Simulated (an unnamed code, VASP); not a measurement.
# Al2Au in VASP and in the unnamed code

Contents of INCAR:

```
SYSTEM = Al2Au
PREC = Accurate
ENCUT = 600
EDIFF = 1E-7
ISMEAR = -1
SIGMA = 0.1
LREAL = .False.
LASPH = .True.
NELM = 60
ALGO = Normal
ISIF = 3
LWAVE = .False.
LCHARG = .False.
GGA = CA
IBRION = 2
NSW = 80
EDIFFG = -0.01
```

Contents of KPOINTS:

```
Automatic mesh
0
Gamma
  9 9 9
  0 0 0
```

The input POSCAR:

```
Al2Au
1.0
    0.0000000000      3.0000000000      3.0000000000
    3.0000000000      0.0000000000      3.0000000000
    3.0000000000      3.0000000000      0.0000000000
Al Au
2 1
Direct
    0.2500000000      0.2500000000      0.2500000000
    0.7500000000      0.7500000000      0.7500000000
    0.0000000000      0.0000000000      0.0000000000
```

Input for the unnamed code:

```yaml
crystal:
  lattice:
    - [0.0, 3.0, 3.0]
    - [3.0, 0.0, 3.0]
    - [3.0, 3.0, 0.0]
  atoms:
    - { symbol: Al, position: [0.25, 0.25, 0.25] }
    - { symbol: Al, position: [0.75, 0.75, 0.75] }
    - { symbol: Au, position: [0.0, 0.0, 0.0] }
  symmetry: { tolerance: 0.0003 }
hamiltonian:
  xc: lda
  pseudopotentials: { kind: paw, paw: { folder: soft_1 } }
basis:
  ecutwfc: 420
magnetization:
  spin_polarized: false
scf:
  occupations: { method: fermi_dirac, width: 0.1 }
kpoints:
  mp_grid: { grid: [9, 9, 9], shift: [0, 0, 0] }
output:
  forces: true
  stress: true
  eigenvalues: true
relax:
  max_steps: 60
  cell: {}
```

Alike in both runs: task relaxation of cell and atoms; functional LDA; k mesh 9 × 9 × 9; occupations fermi-dirac, width 0.1 eV; no spin polarisation.

|  | VASP | unnamed code |
| --- | --- | --- |
| version | VASP 6.6.1 | unnamed code |
| potentials or method | VASP PAW LDA potentials, release 64 (Al, Au), cutoff 600 eV | PAW plane waves |
| valence electrons in the cell | 17 | 25 |

```csv
,VASP,unnamed code,unnamed code less VASP
"gap on the k mesh at the Fermi level, each at its own relaxed structure (eV)",none,none,-
relaxed volume (Å³/atom),17.65,17.61,-0.036
relaxed cell length with the largest relative difference (Å),4.215,4.212,-0.0028
```

LDA's correlation is that of Perdew and Zunger in VASP and of Perdew and Wang (1992) in the unnamed code. A gap of «none» marks a metal or a gap that the smearing closes. VASP's potentials hold 17 valence electrons a cell and the unnamed code's 25, so a difference there can come from the potentials and not from the codes.

Neither program's run includes spin-orbit coupling.

How long it took:

|  | VASP | unnamed code |
| --- | --- | --- |
| wall time | not given | 4.7 s |
| run on | 1 core | 2 threads |
| processor | Intel Xeon 6975P-C | Arm Neoverse V1 |
| launch command | `mpirun -np 1 vasp_std > vasp.out` | `dft run input.yaml --threads 2 --pin off --max-ram 5632MiB --backend cpu --events-out ev --progress --plain --runs-dir out` |

Each run was timed once on a host shared with other jobs, which can slow it. The unnamed code's time covers its whole relaxation, of 4 steps. The unnamed code was a development build. These times show the scale of the cost.
